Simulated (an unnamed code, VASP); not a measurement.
MgSe: VASP beside the unnamed code

```
Mg Se
1.0
     3.68278    0.00000    0.00000
     0.00000    4.81183    0.00000
     0.00000    0.00000    3.70564
Mg Se
1 1
Direct
  0.00000 0.50000 0.50000
  0.50000 0.50000 0.00000
```

Alike in both runs: functional PBE; k mesh 5 × 4 × 3; occupations gaussian, width 0.15 eV; no spin polarisation.

The unnamed code relaxed the structure, and its values are those at the end. VASP's run is a single point on that final structure, the one shown.

```csv
,VASP,unnamed code
version,VASP 6.6.1,unnamed code
potentials or method,"VASP PAW PBE potentials, release 64 (Mg, Se), cutoff 600 eV","scalar-relativistic, plane waves, PAW"
valence electrons in the cell,8,26
```

|  | VASP | unnamed code | unnamed code less VASP |
| --- | --- | --- | --- |
| gap on the k mesh at the Fermi level (eV) | 1.59 | 1.59 | +0.006 |
| least direct gap on the mesh (eV) | 2.08 | 2.08 | +0.007 |
| pressure (GPa) | 0.2 | 0.2 | +0.03 |

VASP's potentials hold 8 valence electrons a cell and the unnamed code's 26, so a difference there can come from the potentials and not from the codes.

The k mesh is coarse, so the values compare programs but aren't converged.

Run times:

- unnamed code: 8.8 s of wall time on 1 thread of an AMD EPYC 9R45 (Zen 5), started by `dft run input.yaml --threads 1 --pin off --max-ram 2560MiB --backend cpu --events-out ev --progress --plain --runs-dir out`.

Each run was timed once on a host shared with other jobs, which can slow it. The unnamed code's time covers its whole relaxation, of 16 steps. The unnamed code was a development build.
